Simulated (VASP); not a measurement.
A run of VASP 6.6.1 is set up as follows.

File INCAR:

```
SYSTEM = Si4W
PREC = Accurate
ENCUT = 520
EDIFF = 1E-6
ISMEAR = 0
SIGMA = 0.1
LREAL = .False.
LASPH = .True.
NELM = 80
ALGO = Normal
ISIF = 2
LWAVE = .False.
LCHARG = .True.
GGA = PE
LELF = .True.
LVHAR = .True.
NBANDS = 41
```

Contents of KPOINTS:

```
regular mesh
0
Gamma
  6 6 6
  0 0 0
```

The input POSCAR:

```
Si4W
1.0
    3.0871329389     -3.4985280026      0.0000000000
    3.0871329389      3.4985280026      0.0000000000
    0.0000000000      0.0000000000      6.0608225608
Si W
8 2
Direct
    0.4990192610      0.7614108998      0.1415293206
    0.5009807390      0.2385891002      0.1415293206
    0.2385891002      0.5009807390      0.8584706794
    0.7614108998      0.4990192610      0.8584706794
   -0.0009807390      0.2614108998      0.3584706794
    0.7385891002      1.0009807390      0.6415293206
    1.0009807390      0.7385891002      0.3584706794
    0.2614108998     -0.0009807390      0.6415293206
    0.0000000000      0.0000000000      0.0000000000
    0.5000000000      0.5000000000      0.5000000000
```

Potentials or basis: VASP PAW PBE potentials, release 64 (Si, W_sv).

Launch:

```console
$ cat potpaw_PBE.64/Si/POTCAR potpaw_PBE.64/W_sv/POTCAR > POTCAR
$ mpirun -np 1 vasp_std > vasp.out
```

(1) Predict the largest force.

(2) What does it give for the band gap on the k mesh?

Results:

(1) 0.013 eV/Å.

(2) zero (bands 30 and 31 overlap by 0.81 eV).

Caveat: spin-orbit coupling is left out, which moves the levels of the heavy elements.

Cost: the PBE single point behind this (10 atoms in its input) took 2.2 min of wall time on one MPI rank of AMD EPYC 9R45 (Zen 5). The host was shared, so the time is rough.
